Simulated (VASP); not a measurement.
Wanted: the native input for a VASP 6.6.1 run.

```yaml
Task: single point
Functional: r2SCAN
Dispersion: rVV10
Potentials_or_basis: VASP PAW PBE potentials, release 64 (Ru_sv)
Cutoff: 620 eV
k_mesh: 11 × 11 × 6
Occupations: fermi-dirac, width 0.05 eV
Spin: no spin polarisation
Dipole_correction: no
Further_INCAR_settings: ALGO = Normal; EDIFF = 1e-06; NBANDS = 23
```

Ru:

```
Ru
1.0
     2.75887    0.00000    0.00000
    -1.37943    2.38925    0.00000
     0.00000    0.00000    4.36588
Ru
2
Direct
  0.66667 0.33333 0.75000
  0.33333 0.66667 0.25000
```

One way to write it, as run:

POSCAR

```
Ru
1.0
    2.7588683749      0.0000000000      0.0000000000
   -1.3794341875      2.3892500984      0.0000000000
    0.0000000000      0.0000000000      4.3658801443
Ru
2
Direct
    0.6666666667      0.3333333333      0.7500000000
    0.3333333333      0.6666666667      0.2500000000
```

INCAR.step1

```
SYSTEM = Ru
  PREC = Accurate
  ENCUT = 620
  ISMEAR = -1
  SIGMA = 0.05
  LREAL = .False.
  LASPH = .True.
  NELM = 120
  NBANDS = 23
  GGA = PE
  ALGO = Normal
  EDIFF = 1E-5
  LWAVE = .True.
  LCHARG = .False.
  GGA_COMPAT = .False.
```

INCAR.step2

```
SYSTEM = Ru
  PREC = Accurate
  ENCUT = 620
  EDIFF = 1E-6
  ISMEAR = -1
  SIGMA = 0.05
  LREAL = .False.
  LASPH = .True.
  NELM = 120
  ALGO = Normal
  ISIF = 2
  LWAVE = .False.
  LCHARG = .False.
  METAGGA = R2SCAN
  LMIXTAU = .True.
  LUSE_VDW = .True.
  IVDW_NL = 2
  BPARAM = 11.95
  CPARAM = 0.0093
  NBANDS = 23
  ISTART = 1
  GGA_COMPAT = .False.
```

KPOINTS

```
Automatic mesh
0
Gamma
  11 11 6
  0 0 0
```

Potentials or basis: VASP PAW PBE potentials, release 64 (Ru_sv).

Run with:

```bash
$ cat potpaw_PBE.64/Ru_sv/POTCAR > POTCAR
$ cp INCAR.step1 INCAR
$ mpirun -np 1 vasp_std > vasp.out
$ cp INCAR.step2 INCAR
$ mpirun -np 1 vasp_std > vasp.out
```

Results of the run:

| Property | Result |
| --- | --- |
| Pressure | -20.7 GPa |
| Band gap on the k mesh | zero (bands 16 and 17 overlap by 2.93 eV) |

Caveat: the cell stands under tension; the PAW data sets were made with another functional, which shifts forces and pressure a little.

Wall time 90 s on 1 thread of AMD EPYC 9R45 96-Core Processor (Zen 5) (shared host), peak memory 0.25 GiB.
